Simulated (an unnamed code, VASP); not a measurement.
**YCdC4N4 in VASP and in the unnamed code**

```xyz
10
Lattice="6.2134 0.0000 0.0000 0.0000 6.2134 0.0000 0.0000 0.0000 6.2134" Properties=species:S:1:pos:R:3 pbc="T T T"
Y     3.1067    3.1067    3.1067
Cd    0.0000    0.0000    0.0000
C     1.1553    1.1553    1.1553
C     1.1553    5.0582    5.0582
C     5.0582    1.1553    5.0582
C     5.0582    5.0582    1.1553
N     1.8308    1.8308    1.8308
N     1.8308    4.3827    4.3827
N     4.3827    1.8308    4.3827
N     4.3827    4.3827    1.8308
```

Alike in both runs: task single point; functional PBE; k mesh 4 × 4 × 4; occupations gaussian, width 0.1 eV; collinear spin.

```csv
,VASP,unnamed code
version,VASP 6.6.1,unnamed code
potentials or method,"VASP PAW PBE potentials, release 64 (Y_sv, Cd, C, N)","scalar-relativistic, plane waves, PAW"
plane-wave cutoff (eV),520,420
valence electrons in the cell,59,67
```

The unnamed code gave:

```
gap on the k mesh at the Fermi level (eV)                     : none
pressure (GPa)                                                : 7.5
rms of the force components (eV/Å)                            : 0.725
net moment per atom (μB)                                      : 0.10
size of the moment on the site where the two differ most (μB) : 0.14
```

Problem. What did VASP give for the same quantities?

Solution. gap on the k mesh at the Fermi level (eV): none; pressure (GPa): 8.0; rms of the force components (eV/Å): 0.654; net moment per atom (μB): 0.10; size of the moment on the site where the two differ most (μB): 0.35.

Site moments also hang on the region over which each program counts them. Atom by atom the forces differ by 0.169 eV/Å (rms over components). A gap of «none» marks a metal or a gap that the smearing closes. VASP's potentials hold 59 valence electrons a cell and the unnamed code's 67, so a difference there can come from the potentials and not from the codes.

Noted on VASP's run: the standard files for N, O and F lose accuracy on very short bonds.

Time and hardware:

|  | VASP | unnamed code |
| --- | --- | --- |
| wall time | not given | 15 s |
| run on | 1 core | 1 thread |
| processor | AMD EPYC 9R45 (Zen 5) | Intel Xeon 6975P-C (Granite Rapids) |
| launch command | `mpirun -np 1 vasp_std > vasp.out` | `dft run input.yaml --threads 1 --pin off --max-ram 2560MiB --backend cpu --events-out ev --progress --plain --runs-dir out` |

Each time is that of a single run on a host shared with other jobs, which can slow it. A time includes anything else that the run computed. The unnamed code was a development build.
